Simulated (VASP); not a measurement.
Here is a VASP 6.6.1 calculation.

File INCAR:

```
SYSTEM = NbInSe4
ALGO     = Normal         ! electronic algorithm
EDIFF    = 1E-6           ! SCF threshold, eV
ENCUT    = 500            ! plane-wave cutoff, eV
GGA      = PE             ! functional
GGA_COMPAT= .FALSE.      
ISIF     = 2              ! what is computed and relaxed
ISMEAR   = 0              ! smearing method
ISPIN    = 2              ! spin polarisation
LASPH    = .TRUE.         ! aspherical terms in the spheres
LCHARG   = .FALSE.        ! write CHGCAR
LMAXMIX  = 4              ! l up to which the mixer works
LORBIT   = 11             ! projections on sites
LREAL    = .FALSE.        ! projectors in reciprocal space
LWAVE    = .FALSE.        ! write WAVECAR
MAGMOM   = 2.75 0.07 -0.13 -0.13 -0.13 -0.13 ! initial moments
NBANDS   = 38             ! bands
NELM     = 200            ! most SCF steps
PREC     = Accurate       ! precision mode
SIGMA    = 0.1            ! smearing width, eV
```

KPOINTS

```
k-points
0
G
  4 4 4
  0 0 0
```

The input POSCAR:

```
NbInSe4
1.0
    0.0000000000      4.1682059900      4.1682059900
    4.1682059900      0.0000000000      4.1682059900
    4.1682059900      4.1682059900      0.0000000000
Nb In Se
1 1 4
Direct
    0.5000000000      0.5000000000      0.5000000000
    0.2500000000      0.2500000000      0.2500000000
    0.8761717800      0.3714846700      0.8761717800
    0.8761717800      0.8761717800      0.3714846700
    0.8761717800      0.8761717800      0.8761717800
    0.3714846700      0.8761717800      0.8761717800
```

Potentials or basis: VASP PAW PBE potentials, release 64 (Nb_sv, In_d, Se).

Run with:

```bash
$ cat potpaw_PBE.64/Nb_sv/POTCAR potpaw_PBE.64/In_d/POTCAR potpaw_PBE.64/Se/POTCAR > POTCAR
$ mpirun -np 1 vasp_std > vasp.out
```

(1) Predict the site moments.

(2) What does it give for the largest force?

(3) Predict the pressure.

Answers

(1) Nb +2.12; In +0.03; Se -0.10 μB.

(2) 0.181 eV/Å.

(3) -2.8 GPa.

Run time: the PBE single point behind this (6 atoms in its input) needed 4.4 min (wall time) on one MPI rank of virtual AMD Turin. The host was shared, so the time is rough.
